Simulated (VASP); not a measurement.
# HgH4S (Hg(H)2(H2S)) in VASP: further runs

Runs on HgH4S (Hg(H)2(H2S)). Level: PBE. Tasks: single point.

Program: VASP 6.6.1. These are calculated values, not measurements. Logs are shortened: lines on timing, memory, paths and dates and some standing lists are left out, and cuts for length are marked.

## 1. The cell of the first run

The cell holds a molecule in a box, 6 atoms: a = 12.960 Å, b = 12.690 Å, c = 10.950 Å, α = 90.00°, β = 90.00°, γ = 90.00°.

## 2. Single point, PBE

INCAR

```
SYSTEM = HgH4S
ALGO = Normal ; EDIFF = 1E-6
ENCUT = 520 ; GGA = PE
ISIF = 2 ; ISMEAR = 0
LASPH = .True. ; LCHARG = .False.
LREAL = .False. ; LWAVE = .False.
NBANDS = 20 ; NELM = 60
PREC = Accurate ; SIGMA = 0.01
```

KPOINTS

```
k-points
0
Gamma
  1 1 1
  0 0 0
```

POSCAR

```
HgH4S
1.0
   12.9600000000      0.0000000000      0.0000000000
    0.0000000000     12.6900000000      0.0000000000
    0.0000000000      0.0000000000     10.9500000000
Hg H S
1 4 1
Direct
    0.5330987700      0.5926958200      0.4998703200
    0.6529081800      0.5450528000      0.4998703200
    0.4147175900      0.6450985000      0.4998703200
    0.3472222200      0.3997131600      0.5887817400
    0.3472222200      0.3997131600      0.4109589000
    0.4059560200      0.3546099300      0.4998703200
```

Potentials or basis: VASP PAW PBE potentials, release 64 (Hg, H, S).

Launch:

```
$ cat potpaw_PBE.64/Hg/POTCAR potpaw_PBE.64/H/POTCAR potpaw_PBE.64/S/POTCAR > POTCAR
$ mpirun -np 1 vasp_gam > vasp.out
```

OUTCAR:

```text
SYSTEM = HgH4S
   EDIFF = 1E-6
   ENCUT = 520
   GGA = PE
   ISIF = 2
   ISMEAR = 0
   LASPH = .True.
   LREAL = .False.
   NELM = 60
   PREC = Accurate

 ion  position               nearest neighbor table
   1  0.533  0.593  0.500-   2 1.67   3 1.67
   2  0.653  0.545  0.500-   1 1.67
   3  0.415  0.645  0.500-   1 1.67
   4  0.347  0.400  0.589-   6 1.36
   5  0.347  0.400  0.411-   6 1.36
   6  0.406  0.355  0.500-   4 1.36   5 1.36

  LATTYP: Found a simple orthorhombic cell.
 ALAT       =    10.9500000000
 B/A-ratio  =     1.1589041096
 C/A-ratio  =     1.1835616438

  Lattice vectors:

 A1 = (   0.0000000000,   0.0000000000, -10.9500000000)
 A2 = (   0.0000000000,  12.6900000000,   0.0000000000)
 A3 = (  12.9600000000,   0.0000000000,   0.0000000000)

Analysis of symmetry for initial positions (statically):
=====================================================================
 Subroutine PRICEL returns:
 Original cell was already a primitive cell.

 Routine SETGRP: Setting up the symmetry group for a
 simple orthorhombic supercell.

 Subroutine GETGRP returns: Found  2 space group operations
 (whereof  1 operations were pure point group operations)
 out of a pool of  8 trial point group operations.

The static configuration has the point symmetry C_1 .
 The point group associated with its full space group is C_1h.

Analysis of symmetry for dynamics (positions and initial velocities):
=====================================================================
 Subroutine PRICEL returns:
 Original cell was already a primitive cell.

 Routine SETGRP: Setting up the symmetry group for a
 simple orthorhombic supercell.

 Subroutine GETGRP returns: Found  2 space group operations
 (whereof  1 operations were pure point group operations)
 out of a pool of  8 trial point group operations.

The dynamic configuration has the point symmetry C_1 .
 The point group associated with its full space group is C_1h.

 Subroutine INISYM returns: Found  2 space group operations
 (whereof  1 operations are pure point group operations),
 and found     1 'primitive' translations
[... 72 lines left out ...]
   ICHARG =      2    charge: 1-file 2-atom 10-const
   ISPIN  =      1    spin polarized calculation?
   LNONCOLLINEAR =      F non collinear calculations
   LSORBIT =      F    spin-orbit coupling
   LASPH  =      T    aspherical Exc in radial PAW
   ENCUT  =  520.0 eV  38.22 Ry    6.18 a.u.  24.10 23.59 20.36*2*pi/ulx,y,z
   NELM   =     60;   NELMIN=  2; NELMDL= -5     # of ELM steps
   EDIFF  = 0.1E-05   stopping-criterion for ELM
   LREAL  =      F    real-space projection
   EDIFFG = 0.1E-04   stopping-criterion for IOM
   NSW    =      0    number of steps for IOM
   IBRION =     -1    ionic relax: 0-MD 1-quasi-New 2-CG
   NFREE  =      0    steps in history (QN), initial steepest desc. (CG)
   ISIF   =      2    stress and relaxation
   ISYM   =      2    0-nonsym 1-usesym 2-fastsym
   POTIM  = 0.5000    time-step for ionic-motion
   TEBEG  =    0.0;   TEEND  =   0.0 temperature during run
   PSTRESS=    0.0 pullay stress
   NELECT =      22.0000    total number of electrons
   NUPDOWN=      -1.0000    fix difference up-down
   EMIN   =  10.00;   EMAX   =-10.00  energy-range for DOS
   EFERMI =   0.00;   METHOD = LEGACY
   ISMEAR =     0;   SIGMA  =   0.01  broadening in eV -4-tet -1-fermi 0-gaus
   EFERMI_NEDOS =   21; number of points for ismear=-14 and -15
   IALGO  =     38    algorithm
   IMIX   =      4    mixing-type and parameters
     AMIX     =   0.40;   BMIX     =  1.00
     AMIX_MAG =   1.60;   BMIX_MAG =  1.00
  volume/ion in A,a.u.               =     300.14      2025.47
  Fermi-wavevector in a.u.,A,eV,Ry     =   0.377041  0.712505  1.934205  0.142160
  Thomas-Fermi vector in A             =   1.309328
   LORBIT       =      0    0 simple, 1 ext, 2 COOP (PROOUT), +10 PAW based schemes
   GGA     = PE    functional components
   LHFCALC =     F    Hartree Fock is set to
   AEXX    =    0.0000 exact exchange contribution
   IVDW    =     0    specifies the selected vdW correction
   LEPSILON=     F    determine dielectric tensor
   LRPA    =     F    only Hartree local field effects (RPA)
 non-spin polarized calculation
 Gauss-broadening in eV      SIGMA  =   0.01
  energy-cutoff  :      520.00
  volume of cell :     1800.86
 maximum number of plane-waves:     24284
   NGX = 49   NGY = 47   NGZ = 41

 number of electron      22.0000001 magnetization

 Free energy of the ion-electron system (eV)
  ---------------------------------------------------
  ext. energy  EPLUGINS =         0.00000000
  ---------------------------------------------------
  free energy    TOTEN  =       -17.14923068 eV

  energy without entropy =      -17.14923068  energy(sigma->0) =      -17.14923068

 E-fermi :  -6.2079     XC(G=0):  -0.8612

 val. band max:       -6.2884600893   @ k =   0.0000   0.0000   0.0000
 cond. band min:      -1.1238086945   @ k =   0.0000   0.0000   0.0000
 fundamental gap:      5.1646513948
 Fermi energy:        -6.2079129884

 k-point     1 :       0.0000    0.0000    0.0000
  band No.  band energies     occupation
      1     -18.5487      2.00000
      2     -12.3462      2.00000
      3     -10.9311      2.00000
      4     -10.6293      2.00000
      5     -10.6030      2.00000
      6     -10.4758      2.00000
[... 12 lines left out ...]
     19       0.7697      0.00000
     20       0.8373      0.00000

------------------------ aborting loop because EDIFF is reached ----------------------------------------

  FORCE on cell =-STRESS in cart. coord.  units (eV):
  Direction    XX          YY          ZZ          XY          YZ          ZX
  --------------------------------------------------------------------------------------
  -------------------------------------------------------------------------------------
  Total       -0.5454313     -0.1762005     -0.4958976      0.3263941      0.0000000      0.0000000
  in kB       -0.4852548     -0.1567606     -0.4411861      0.2903837      0.0000000      0.0000000
  external PRESSURE =      -0.3610672 kB  Pullay stress =       0.0000000 kB

 VOLUME and BASIS-vectors are now :
 -----------------------------------------------------------------------------
  energy-cutoff  :      520.00
  volume of cell :     1800.86
      direct lattice vectors                 reciprocal lattice vectors
    12.960000000  0.000000000  0.000000000     0.077160494  0.000000000  0.000000000
     0.000000000 12.690000000  0.000000000     0.000000000  0.078802206  0.000000000
     0.000000000  0.000000000 10.950000000     0.000000000  0.000000000  0.091324201

 POSITION                                       TOTAL-FORCE (eV/Angst)
 -----------------------------------------------------------------------------------
      6.90896      7.52131      5.47358        -0.006587      0.038630      0.000000
      8.46169      6.91672      5.47358        -0.068026      0.019709      0.000000
      5.37474      8.18630      5.47358         0.087300     -0.031182      0.000000
      4.50000      5.07236      6.44716         0.167324     -0.134918     -0.221398
      4.50000      5.07236      4.50000         0.167324     -0.134918      0.221398
      5.26119      4.50000      5.47358        -0.347334      0.242678      0.000000
 -----------------------------------------------------------------------------------
    total drift:                               -0.000199      0.000030      0.000000

  FREE ENERGIE OF THE ION-ELECTRON SYSTEM (eV)
  ---------------------------------------------------
  free  energy   TOTEN  =       -17.1492306828 eV

  energy  without entropy=      -17.1492306828  energy(sigma->0) =      -17.14923068
```

It took 3.9 min on 1 thread of AMD EPYC 7R13, shared host; peak memory 1.2 GiB.

What came out:

```yaml
Free_energy: -17.1492 eV
Largest_force: 0.424 eV/Å
Gap_between_the_frontier_levels: 5.16 eV
```

Forces in eV/Å, atoms in the order of the input:
```
Hg  -0.007  0.039  0.000
H   -0.068  0.020  0.000
H    0.087 -0.031  0.000
H    0.167 -0.135 -0.221
H    0.167 -0.135  0.221
S   -0.347  0.243  0.000
```

Caveat: spin-orbit coupling is left out, which moves the levels of the heavy elements.

## 3. Single point, PBE, non-collinear spin, zero start, spin-orbit coupling

INCAR

```
SYSTEM = HgH4S
PREC     = Accurate       ! precision mode
ENCUT    = 520            ! plane-wave cutoff, eV
EDIFF    = 1E-7           ! SCF threshold, eV
ISMEAR   = 0              ! smearing method
SIGMA    = 0.01           ! smearing width, eV
LREAL    = .FALSE.        ! projectors in reciprocal space
LASPH    = .TRUE.         ! aspherical terms in the spheres
NELM     = 150            ! most SCF steps
ALGO     = Normal         ! electronic algorithm
ISIF     = 2              ! what is computed and relaxed
LWAVE    = .FALSE.        ! write WAVECAR
LCHARG   = .TRUE.         ! write CHGCAR
MAGMOM   = 0 0 0 0 0 0 0 0 0 0 0 0 0 0 0 0 0 0 ! initial moments
LORBIT   = 11             ! projections on sites
LSORBIT  = .TRUE.         ! spin-orbit coupling
GGA_COMPAT= .FALSE.      
LORBMOM  = .TRUE.       
GGA      = PE             ! functional
LVHAR    = .TRUE.       
NBANDS   = 38             ! bands
```

KPOINTS

```
regular mesh
0
G
  1 1 1
  0 0 0
```

POSCAR is that of step 2.

Potentials or basis: VASP PAW PBE potentials, release 64 (Hg, H, S).

Launch:

```
$ cat potpaw_PBE.64/Hg/POTCAR potpaw_PBE.64/H/POTCAR potpaw_PBE.64/S/POTCAR > POTCAR
$ mpirun -np 1 vasp_ncl > vasp.out
```

OUTCAR:

```text
SYSTEM = HgH4S
   PREC = Accurate
   ENCUT = 520
   EDIFF = 1E-7
   ISMEAR = 0
   LREAL = .FALSE.
   LASPH = .TRUE.
   NELM = 150
   ISIF = 2
   LORBIT = 11
   LSORBIT = .TRUE.
   GGA = PE

 ion  position               nearest neighbor table
   1  0.533  0.593  0.500-   2 1.67   3 1.67
   2  0.653  0.545  0.500-   1 1.67
   3  0.415  0.645  0.500-   1 1.67
   4  0.347  0.400  0.589-   6 1.36
   5  0.347  0.400  0.411-   6 1.36
   6  0.406  0.355  0.500-   4 1.36   5 1.36

  LATTYP: Found a simple orthorhombic cell.
 ALAT       =    10.9500000000
 B/A-ratio  =     1.1589041096
 C/A-ratio  =     1.1835616438

  Lattice vectors:

 A1 = (   0.0000000000,   0.0000000000, -10.9500000000)
 A2 = (   0.0000000000,  12.6900000000,   0.0000000000)
 A3 = (  12.9600000000,   0.0000000000,   0.0000000000)

Analysis of symmetry for initial positions (statically):
=====================================================================
 Subroutine PRICEL returns:
 Original cell was already a primitive cell.

 Routine SETGRP: Setting up the symmetry group for a
 simple orthorhombic supercell.

 Subroutine GETGRP returns: Found  2 space group operations
 (whereof  1 operations were pure point group operations)
 out of a pool of  8 trial point group operations.

The static configuration has the point symmetry C_1 .
 The point group associated with its full space group is C_1h.

Analysis of symmetry for dynamics (positions and initial velocities):
=====================================================================
 Subroutine PRICEL returns:
 Original cell was already a primitive cell.

 Routine SETGRP: Setting up the symmetry group for a
 simple orthorhombic supercell.

 Subroutine GETGRP returns: Found  2 space group operations
 (whereof  1 operations were pure point group operations)
 out of a pool of  8 trial point group operations.
[... 257 lines left out ...]
  6         0.000   0.000   0.000
 ----------------------------------------
            0.000   0.000   0.000

 orbital moment (z)

 # of ion     p       d       tot
 ----------------------------------------
  1        -0.000   0.000  -0.000
  2        -0.000   0.000  -0.000
  3         0.000   0.000   0.000
  4         0.000   0.000   0.000
  5         0.000   0.000   0.000
  6         0.000   0.000   0.000
 ----------------------------------------
           -0.000   0.000  -0.000

 Spin-Orbit-Coupling matrix elements

 Ion:    1  E_soc:     -0.6098339
 l=   1
     0.0000000    -0.0123520    -0.0460419
    -0.0123520     0.0000000    -0.0409086
    -0.0460419    -0.0409086     0.0000000
 l=   2
     0.0000000    -0.0136198     0.0000000    -0.0136378    -0.0582038
    -0.0136198     0.0000000    -0.0385507    -0.0128169    -0.0122979
     0.0000000    -0.0385507     0.0000000    -0.0414890     0.0000000
    -0.0136378    -0.0128169    -0.0414890     0.0000000    -0.0149986
    -0.0582038    -0.0122979     0.0000000    -0.0149986     0.0000000
 l=   3
     0.0000000     0.0000000     0.0000000     0.0000000     0.0000000     0.0000000     0.0000000
     0.0000000     0.0000000     0.0000000     0.0000000     0.0000000     0.0000000     0.0000000
     0.0000000     0.0000000     0.0000000     0.0000000     0.0000000     0.0000000     0.0000000
     0.0000000     0.0000000     0.0000000     0.0000000     0.0000000     0.0000000     0.0000000
[... 89 lines left out ...]
 l=   2
     0.0000000     0.0000000     0.0000000     0.0000000     0.0000000
     0.0000000     0.0000000     0.0000000     0.0000000     0.0000000
     0.0000000     0.0000000     0.0000000     0.0000000     0.0000000
     0.0000000     0.0000000     0.0000000     0.0000000     0.0000000
     0.0000000     0.0000000     0.0000000     0.0000000     0.0000000
 l=   3
     0.0000000     0.0000000     0.0000000     0.0000000     0.0000000     0.0000000     0.0000000
     0.0000000     0.0000000     0.0000000     0.0000000     0.0000000     0.0000000     0.0000000
     0.0000000     0.0000000     0.0000000     0.0000000     0.0000000     0.0000000     0.0000000
     0.0000000     0.0000000     0.0000000     0.0000000     0.0000000     0.0000000     0.0000000
     0.0000000     0.0000000     0.0000000     0.0000000     0.0000000     0.0000000     0.0000000
     0.0000000     0.0000000     0.0000000     0.0000000     0.0000000     0.0000000     0.0000000
     0.0000000     0.0000000     0.0000000     0.0000000     0.0000000     0.0000000     0.0000000

 total charge

# of ion       s       p       d       tot
------------------------------------------
    1        0.923   0.390   9.289  10.602
    2        0.518   0.013   0.000   0.531
    3        0.518   0.013   0.000   0.531
    4        0.550   0.035   0.000   0.585
    5        0.550   0.035   0.000   0.585
    6        1.337   2.427   0.000   3.764
--------------------------------------------------
tot          4.397   2.913   9.289  16.599

 magnetization (x)

# of ion       s       p       d       tot
------------------------------------------
    1        0.000   0.000   0.000   0.000
    2        0.000   0.000   0.000   0.000
    3        0.000   0.000   0.000   0.000
    4        0.000  -0.000   0.000   0.000
    5       -0.000   0.000   0.000  -0.000
    6        0.000   0.000   0.000   0.000
--------------------------------------------------
tot          0.000   0.000   0.000   0.000

 magnetization (y)

# of ion       s       p       d       tot
------------------------------------------
    1        0.000   0.000   0.000   0.000
    2        0.000   0.000   0.000   0.000
    3        0.000   0.000   0.000   0.000
    4       -0.000   0.000   0.000  -0.000
    5        0.000  -0.000   0.000   0.000
    6        0.000   0.000   0.000   0.000
--------------------------------------------------
tot          0.000   0.000   0.000   0.000

 magnetization (z)

# of ion       s       p       d       tot
------------------------------------------
    1        0.000   0.000   0.000   0.000
    2        0.000  -0.000   0.000   0.000
    3       -0.000  -0.000   0.000  -0.000
    4       -0.000   0.000   0.000  -0.000
    5       -0.000   0.000   0.000  -0.000
    6        0.000  -0.000   0.000  -0.000
--------------------------------------------------
tot          0.000  -0.000   0.000   0.000
```

It took 27 min on 1 thread of AMD EPYC 7R13, shared host; peak memory 4.1 GiB.

What came out:

- Free energy: -17.4498 eV
- Largest force: 0.424 eV/Å
- Net moment: 0.00 μB per cell
- Valence electrons inside the program's atomic spheres: Hg 10.60; H 0.53, 0.58; S 3.76

Forces in eV/Å, atoms in the order of the input:
```
Hg  -0.009  0.038  0.000
H   -0.144  0.050  0.000
H    0.164 -0.063  0.000
H    0.168 -0.135 -0.221
H    0.168 -0.135  0.221
S   -0.347  0.244  0.000
```

Moments on the atoms (μB; x, y, z):
```
Hg  0.00 0.00 0.00
H   0.00 0.00 0.00
H   0.00 0.00 0.00
H   0.00 0.00 0.00
H   0.00 0.00 0.00
S   0.00 0.00 0.00
```
